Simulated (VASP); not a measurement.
# AlN (P6_3mc) in VASP: single point with HSE06

Aim: the single point of AlN with HSE06.

Everything below comes from runs of VASP 6.6.1. Logs are shortened: lines on timing, memory, paths and dates and some standing lists are left out, and cuts for length are marked.

## Step 1: The cell of the first run

It takes space group P6_3mc (No. 186, hexagonal). The conventional cell has a = 3.114 Å, b = 3.114 Å, c = 4.984 Å, α = 90.00°, β = 90.00°, γ = 120.00°. Al (site symmetry 3m) has 4 N at 1.89 to 1.90 Å within 2.5 Å. N (site symmetry 3m) has 4 Al at 1.89 to 1.90 Å within 2.5 Å.

## Step 2: Single point, HSE06

Input file POSCAR:

```
AlN
1.0
    3.1138306911      0.0000000029      0.0000000000
   -1.5569153480      2.6966564801      0.0000000000
    0.0000000000      0.0000000000      4.9835578883
Al N
2 2
Direct
    0.3333333333      0.6666666667     -0.0034967538
    0.6666666667      0.3333333333      0.4965032462
    0.3333333333      0.6666666667      0.3784967538
    0.6666666667      0.3333333333      0.8784967538
```

Input file INCAR.step1:

```
SYSTEM = AlN
PREC = Accurate
ENCUT = 520
EDIFF = 1E-5
ISMEAR = 0
SIGMA = 0.01
LREAL = .FALSE.
LASPH = .TRUE.
NELM = 60
ALGO = Normal
ISIF = 2
LWAVE = .TRUE.
LCHARG = .FALSE.
NBANDS = 16
GGA = PE
```

Input file INCAR.step2:

```
SYSTEM = AlN
PREC = Accurate
ENCUT = 520
EDIFF = 1E-7
ISMEAR = 0
SIGMA = 0.01
LREAL = .FALSE.
LASPH = .TRUE.
NELM = 60
ALGO = Normal
ISIF = 2
LWAVE = .FALSE.
LCHARG = .FALSE.
GGA = PE
LHFCALC = .TRUE.
HFSCREEN = 0.2079
PRECFOCK = Normal
NBANDS = 16
ISTART = 1
```

Input file KPOINTS:

```
Automatic mesh
0
G
  6 6 4
  0 0 0
```

Potentials or basis: VASP PAW PBE potentials, release 64 (Al, N).

Launch:

```sh
$ cat potpaw_PBE.64/Al/POTCAR potpaw_PBE.64/N/POTCAR > POTCAR
$ cp INCAR.step1 INCAR
$ mpirun -np 1 vasp_std > vasp.out
$ cp INCAR.step2 INCAR
$ mpirun -np 1 vasp_std > vasp.out
```

OUTCAR:

```text
SYSTEM = AlN
   PREC = Accurate
   ENCUT = 520
   EDIFF = 1E-7
   ISMEAR = 0
   LREAL = .FALSE.
   LASPH = .TRUE.
   NELM = 60
   ISIF = 2
   GGA = PE
   LHFCALC = .TRUE.
   HFSCREEN = 0.2079
   PRECFOCK = Normal
   ISTART = 1

 ion  position               nearest neighbor table
   1  0.333  0.667  0.997-   4 1.89   4 1.89   4 1.89   3 1.90   2 3.07   2 3.07   2 3.07   2 3.07
                             2 3.07   2 3.07
   2  0.667  0.333  0.497-   3 1.89   3 1.89   3 1.89   4 1.90   1 3.07   1 3.07   1 3.07   1 3.07
                             1 3.07   1 3.07
   3  0.333  0.667  0.378-   2 1.89   2 1.89   2 1.89   1 1.90
   4  0.667  0.333  0.878-   1 1.89   1 1.89   1 1.89   2 1.90

  LATTYP: Found a hexagonal cell.
 ALAT       =     3.1138306911
 C/A-ratio  =     1.6004588504

  Lattice vectors:

 A1 = (   3.1138306911,   0.0000000029,   0.0000000000)
 A2 = (  -1.5569153480,   2.6966564801,   0.0000000000)
 A3 = (   0.0000000000,   0.0000000000,   4.9835578883)

Analysis of symmetry for initial positions (statically):
=====================================================================
 Subroutine PRICEL returns:
 Original cell was already a primitive cell.

 Routine SETGRP: Setting up the symmetry group for a
 hexagonal supercell.

 Subroutine GETGRP returns: Found 12 space group operations
 (whereof  6 operations were pure point group operations)
 out of a pool of 24 trial point group operations.

The static configuration has the point symmetry C_3v.
 The point group associated with its full space group is C_6v.

Analysis of symmetry for dynamics (positions and initial velocities):
=====================================================================
 Subroutine PRICEL returns:
 Original cell was already a primitive cell.

 Routine SETGRP: Setting up the symmetry group for a
 hexagonal supercell.

 Subroutine GETGRP returns: Found 12 space group operations
 (whereof  6 operations were pure point group operations)
 out of a pool of 24 trial point group operations.

The dynamic configuration has the point symmetry C_3v.
 The point group associated with its full space group is C_6v.

 Subroutine INISYM returns: Found 12 space group operations
 (whereof  6 operations are pure point group operations),
 and found     1 'primitive' translations

----------------------------------------------------------------------------------------

                                     Primitive cell

  volume of cell :      41.8466

  direct lattice vectors                    reciprocal lattice vectors
     3.113830691  0.000000003  0.000000000     0.321147840  0.185414792  0.000000000
    -1.556915348  2.696656480  0.000000000    -0.000000000  0.370829584  0.000000000
     0.000000000  0.000000000  4.983557888     0.000000000  0.000000000  0.200659854

  length of vectors
     3.113830691  3.113830691  4.983557888     0.370829584  0.370829584  0.200659854

  position of ions in fractional coordinates (direct lattice)
     0.333333333  0.666666667  0.996503246
     0.666666667  0.333333333  0.496503246
     0.333333333  0.666666667  0.378496754
     0.666666667  0.333333333  0.878496754

  ion indices of the primitive-cell ions
   primitive index   ion index
                 1           1
                 2           2
                 3           3
                 4           4

----------------------------------------------------------------------------------------

 KPOINTS: Automatic mesh

Automatic generation of k-mesh.
 Grid dimensions read from file:
 generate k-points for:    6    6    4

 Generating k-lattice:

  Cartesian coordinates                     Fractional coordinates (reciprocal lattice)
     0.053524640  0.030902465  0.000000000     0.166666667  0.000000000  0.000000000
    -0.000000000  0.061804931  0.000000000     0.000000000  0.166666667  0.000000000
     0.000000000  0.000000000  0.050164964     0.000000000  0.000000000  0.250000000

  Length of vectors
     0.061804931  0.061804931  0.050164964

  Shift w.r.t. Gamma in fractional coordinates (k-lattice)
     0.000000000  0.000000000  0.000000000

 Subroutine IBZKPT returns following result:
 ===========================================

 Found     21 irreducible k-points:

 Following reciprocal coordinates:
            Coordinates               Weight
  0.000000  0.000000  0.000000      1.000000
  0.166667  0.000000  0.000000      6.000000
  0.333333  0.000000  0.000000      6.000000
  0.500000  0.000000  0.000000      3.000000
  0.166667  0.166667  0.000000      6.000000
  0.333333  0.166667  0.000000     12.000000
[... 13 lines left out ...]
  0.333333  0.166667  0.500000     12.000000
  0.333333  0.333333  0.500000      2.000000
   k-points           NKPTS =     21   k-points in BZ     NKDIM =    144   number of bands    NBANDS=     16
   number of dos      NEDOS =    301   number of ions     NIONS =      4
   total plane-waves  NPLWV =  23040
   dimension x,y,z NGX =    24 NGY =   24 NGZ =   40
   dimension x,y,z NGXF=    48 NGYF=   48 NGZF=   80
   ions per type =               2   2
   NGX,Y,Z   is equivalent  to a cutoff of  12.81, 12.81, 13.34 a.u.
   NGXF,Y,Z  is equivalent  to a cutoff of  25.63, 25.63, 26.69 a.u.
 SYSTEM =  AlN
   PREC   = accura    normal or accurate (medium, high low for compatibility)
   ISTART =      1    job   : 0-new  1-cont  2-samecut
   ICHARG =      0    charge: 1-file 2-atom 10-const
   ISPIN  =      1    spin polarized calculation?
   LNONCOLLINEAR =      F non collinear calculations
   LSORBIT =      F    spin-orbit coupling
   LASPH  =      T    aspherical Exc in radial PAW
   ENCUT  =  520.0 eV  38.22 Ry    6.18 a.u.   5.79  5.79  9.27*2*pi/ulx,y,z
   NELM   =     60;   NELMIN=  2; NELMDL=  0     # of ELM steps
   EDIFF  = 0.1E-06   stopping-criterion for ELM
   LREAL  =      F    real-space projection
   EDIFFG = 0.1E-05   stopping-criterion for IOM
   NSW    =      0    number of steps for IOM
   IBRION =     -1    ionic relax: 0-MD 1-quasi-New 2-CG
   NFREE  =      0    steps in history (QN), initial steepest desc. (CG)
   ISIF   =      2    stress and relaxation
   ISYM   =      3    0-nonsym 1-usesym 2-fastsym
   POTIM  = 0.5000    time-step for ionic-motion
   TEBEG  =    0.0;   TEEND  =   0.0 temperature during run
   PSTRESS=    0.0 pullay stress
   NELECT =      16.0000    total number of electrons
   NUPDOWN=      -1.0000    fix difference up-down
   EMIN   =  10.00;   EMAX   =-10.00  energy-range for DOS
   EFERMI =   0.00;   METHOD = LEGACY
   ISMEAR =     0;   SIGMA  =   0.01  broadening in eV -4-tet -1-fermi 0-gaus
   EFERMI_NEDOS =   21; number of points for ismear=-14 and -15
   IALGO  =     38    algorithm
   IMIX   =      1    mixing-type and parameters
     AMIX     =   0.40;   BMIX     =  1.00
     AMIX_MAG =   1.60;   BMIX_MAG =  1.00
  volume/ion in A,a.u.               =      10.46        70.60
  Fermi-wavevector in a.u.,A,eV,Ry     =   1.188214  2.245399 19.209430  1.411853
  Thomas-Fermi vector in A             =   2.324349
   LORBIT       =      0    0 simple, 1 ext, 2 COOP (PROOUT), +10 PAW based schemes
   GGA     = PE    functional components
   LHFCALC =     T    Hartree Fock is set to
   PRECFOCK=normal    Normal, Fast or Accurate (Low or Medium for compatibility)
   ENCUT4O =  -1.0   cutoff for four orbital integrals eV
   NKREDX  =     1    reduce k-point grid by
   NKREDY  =     1    reduce k-point grid by
   NKREDZ  =     1    reduce k-point grid by
   AEXX    =    0.2500 exact exchange contribution
   HFSCREEN=    0.2079 screening length (either q_TF or 0.3 A-1)
   HFSCREENC=   0.2079 screening length for correlation (either q_TF or 0.3 A-1)
   ENCUTFOCK=  -1.0 apply spherical cutoff to Coloumb kernel
   IVDW    =     0    specifies the selected vdW correction
   LEPSILON=     F    determine dielectric tensor
   LRPA    =     F    only Hartree local field effects (RPA)
 non-spin polarized calculation
 Gauss-broadening in eV      SIGMA  =   0.01
  energy-cutoff  :      520.00
  volume of cell :       41.85
 maximum number of plane-waves:      1152
 NGX is ok and might be reduce to    24
  NGX = 18; NGY = 18; NGZ = 28

 number of electron      15.9999998 magnetization

 Free energy of the ion-electron system (eV)
  ---------------------------------------------------
  ext. energy  EPLUGINS =         0.00000000
  ---------------------------------------------------
  free energy    TOTEN  =       -34.89279232 eV

  energy without entropy =      -34.89279232  energy(sigma->0) =      -34.89279232

 E-fermi :   5.3420     XC(G=0):  -8.9892

 val. band max:        5.2364883704   @ k =   0.0000   0.0000   0.0000
 cond. band min:      10.7654020011   @ k =   0.0000   0.0000   0.0000
 fundamental gap:      5.5289136307
 Fermi energy:         5.3420219637

 k-point     1 :       0.0000    0.0000    0.0000
  band No.  band energies     occupation
      1     -11.4628      2.00000
      2      -9.1791      2.00000
      3      -1.2653      2.00000
      4       4.2667      2.00000
      5       4.2667      2.00000
      6       4.9922      2.00000
[... 8 lines left out ...]
     15      20.0829      0.00000
     16      20.0829      0.00000

 k-point     2 :       0.1667    0.0000    0.0000
  band No.  band energies     occupation
      1     -11.0923      2.00000
      2      -8.9791      2.00000
      3      -0.8108      2.00000
      4       2.7580      2.00000
      5       3.6312      2.00000
      6       3.8411      2.00000
[... 8 lines left out ...]
     15      19.3411      0.00000
     16      19.7033      0.00000

 k-point     3 :       0.3333    0.0000    0.0000
  band No.  band energies     occupation
      1     -10.1383      2.00000
      2      -8.6255      2.00000
      3       0.3465      2.00000
      4       0.4442      2.00000
      5       1.6283      2.00000
      6       3.1952      2.00000
[... 8 lines left out ...]
     15      19.1099      0.00000
     16      21.5100      0.00000
[... 305 lines left out ...]
 k-point    20 :       0.3333    0.1667    0.5000
  band No.  band energies     occupation
      1      -8.9953      2.00000
      2      -8.9953      2.00000
      3      -0.3645      2.00000
      4      -0.3645      2.00000
      5       2.3841      2.00000
      6       2.3841      2.00000
[... 8 lines left out ...]
     15      20.4920      0.00000
     16      20.4920      0.00000

 k-point    21 :       0.3333    0.3333    0.5000
  band No.  band energies     occupation
      1      -8.7579      2.00000
      2      -8.7579      2.00000
      3      -0.0246      2.00000
      4      -0.0246      2.00000
      5       1.0618      2.00000
      6       1.0618      2.00000
[... 8 lines left out ...]
     15      20.7280      0.00000
     16      20.7280      0.00000

------------------------ aborting loop because EDIFF is reached ----------------------------------------

  FORCE on cell =-STRESS in cart. coord.  units (eV):
  Direction    XX          YY          ZZ          XY          YZ          ZX
  --------------------------------------------------------------------------------------
  -------------------------------------------------------------------------------------
  Total       -0.5352733     -0.5352733     -0.4822950     -0.0000000     -0.0000000      0.0000000
  in kB      -20.4939663    -20.4939663    -18.4655909     -0.0000000     -0.0000000      0.0000000
  external PRESSURE =     -19.8178411 kB  Pullay stress =       0.0000000 kB

 VOLUME and BASIS-vectors are now :
 -----------------------------------------------------------------------------
  energy-cutoff  :      520.00
  volume of cell :       41.85
      direct lattice vectors                 reciprocal lattice vectors
     3.113830691  0.000000003  0.000000000     0.321147840  0.185414792  0.000000000
    -1.556915348  2.696656480  0.000000000    -0.000000000  0.370829584  0.000000000
     0.000000000  0.000000000  4.983557888     0.000000000  0.000000000  0.200659854

 POSITION                                       TOTAL-FORCE (eV/Angst)
 -----------------------------------------------------------------------------------
     -0.00000      1.79777      4.96613        -0.000000      0.000000      0.005815
      1.55692      0.89889      2.47435         0.000000      0.000000      0.005815
     -0.00000      1.79777      1.88626         0.000000     -0.000000     -0.005815
      1.55692      0.89889      4.37804        -0.000000      0.000000     -0.005815
 -----------------------------------------------------------------------------------
    total drift:                               -0.000000      0.000000      0.000330

  FREE ENERGIE OF THE ION-ELECTRON SYSTEM (eV)
  ---------------------------------------------------
  free  energy   TOTEN  =       -34.8927923193 eV

  energy  without entropy=      -34.8927923193  energy(sigma->0) =      -34.89279232
```

It took 34 min on 1 thread of Intel Xeon Platinum 8375C at 2.90GHz (Ice Lake), shared host; peak memory 0.26 GiB.

What came out:

```yaml
Free_energy: -34.8928 eV
Pressure: -2.0 GPa
Largest_force: 0.006 eV/Å
Band_gap_on_the_k_mesh: 5.53 eV
```

Forces in eV/Å, atoms in the order of the input:
```
Al   0.000  0.000  0.006
Al   0.000  0.000  0.006
N    0.000  0.000 -0.006
N    0.000  0.000 -0.006
```

Levels at points of the mesh, in eV from the valence-band top:
```csv
k point,band 5,band 6,band 7,band 8,band 9,band 10,band 11,band 12
"(0.00, 0.00, 0.00)",-0.97,-0.24,-0.24,0.00,5.53,8.09,12.44,12.73
"(0.50, 0.00, 0.00)",-3.64,-2.31,-1.90,-0.78,7.15,7.16,9.69,12.04
"(0.00, 0.00, 0.50)",-0.62,-0.62,-0.62,-0.62,7.91,7.91,11.97,11.97
"(0.50, 0.00, 0.50)",-1.62,-1.62,-1.49,-1.49,6.63,6.63,10.76,10.76
```

Caveat: the PAW data sets were made with another functional, which shifts forces and pressure a little.
